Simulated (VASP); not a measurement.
HfTe2WS2 (an interface model), 6 atoms in the cell. The cell holds layers of an interface, 6 atoms: a = 3.510 Å, b = 3.510 Å, c = 24.720 Å, α = 90.00°, β = 90.00°, γ = 120.00°. 

```yaml
Program: VASP 6.6.1
Task: single point
Functional: PBEsol
Dispersion: D3(BJ)
Potentials_or_basis: VASP PAW PBE potentials, release 64 (Te, W_sv, S, Hf_pv)
Cutoff: 400 eV
k_mesh: 12 × 12 × 1
Occupations: gaussian, width 0.04 eV
Spin: no spin polarisation
Dipole_correction: yes
Further_INCAR_settings: ALGO = Normal; EDIFF = 1e-06; NBANDS = 33; NELMDL = -8
```

Potentials or basis: VASP PAW PBE potentials, release 64 (Te, W_sv, S, Hf_pv).

Launch:

```console
$ cat potpaw_PBE.64/Te/POTCAR potpaw_PBE.64/W_sv/POTCAR potpaw_PBE.64/S/POTCAR potpaw_PBE.64/Hf_pv/POTCAR > POTCAR
$ mpirun -np 1 vasp_std > vasp.out
```

Hardware: 1 thread of Intel Xeon 8481C, with other jobs on the host.

Task: How long does it take, and how much memory?

Result: It took 7.7 min on 1 thread of Intel Xeon 8481C, on a shared host, peak memory 0.37 GiB. Counts: scf iterations 48, k points 19.
